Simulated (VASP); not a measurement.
## C17O: single point with PBE+D3(BJ)

The system is C17O, a slab with vacuum.

```xyz
18
Lattice="4.9299 0.0000 0.0000 -0.0082 4.4133 0.0000 0.0000 0.0000 23.6650" Properties=species:S:1:pos:R:3 pbc="T T T"
C     1.8405    3.2682    4.0000
C     4.3055    3.2682    4.0000
C     0.6081    2.8095    4.5440
C     3.0730    2.8095    4.5440
C     0.6081    1.8938    5.6333
C     3.0730    1.8938    5.6333
C     1.8405    1.4350    6.1773
C     4.3055    1.4350    6.1773
C     1.8406    0.4972    7.2667
C     4.3055    0.4972    7.2667
C     0.6081    0.0322    7.7858
C     3.0731    0.0322    7.7858
C     0.6000    3.4470    8.8699
C     3.0649    3.4470    8.8699
C     1.8324    3.0129    9.3150
C     4.2974    3.0129    9.3150
C     2.4425    6.3228   13.1650
O     2.4425    6.3228   12.0150
```

- Program: VASP 6.6.1
- Task: single point
- Functional: PBE
- Dispersion: D3(BJ)
- Potentials or basis: VASP PAW PBE potentials, release 64 (C, O)
- Cutoff: 520 eV
- k mesh: 6 × 6 × 1
- Occupations: gaussian, width 0.05 eV
- Spin: no spin polarisation

```
Largest force              : 2.966 eV/Å
Band gap on the k mesh     : zero (bands 37 and 38 overlap by 0.05 eV)
Dispersion energy per atom : -0.109 eV
```

Forces on the atoms (eV/Å):
```
C   -0.011 -1.163  1.520
C    0.011 -1.159  1.520
C   -0.005  1.848 -2.287
C   -0.001  1.865 -2.307
C    0.004 -0.843  0.991
C    0.003 -0.845  0.991
C    0.002  0.163 -0.216
C   -0.001  0.159 -0.216
C   -0.022 -0.026  0.009
C    0.026 -0.038  0.017
C    0.026  0.053 -0.056
C   -0.023  0.023 -0.027
C   -0.017  0.051 -0.040
C   -0.004 -0.120  0.149
C   -0.110  0.114 -0.166
C    0.086 -0.047  0.100
C   -0.010  0.015 -0.701
O    0.047 -0.049  0.719
```

Levels at points of the mesh, in eV from the Fermi level:
```csv
k point,band 35,band 36,band 37,band 38,band 39,band 40
"(0.00, 0.00, 0.00)",-0.58,-0.31,-0.08,0.29,0.53,1.05
"(0.50, 0.00, 0.00)",-1.84,-0.18,-0.15,-0.02,0.00,2.61
"(0.00, 0.50, 0.00)",-0.57,-0.31,-0.02,0.38,0.40,0.99
"(0.50, 0.50, 0.00)",-1.00,-0.12,-0.10,0.02,0.03,2.23
```

It took 21 min on 1 thread of Intel(R) Xeon(R) Platinum 8259CL CPU @ 2.50GHz (Skylake/Cascade Lake) (shared host), peak memory 0.73 GiB.
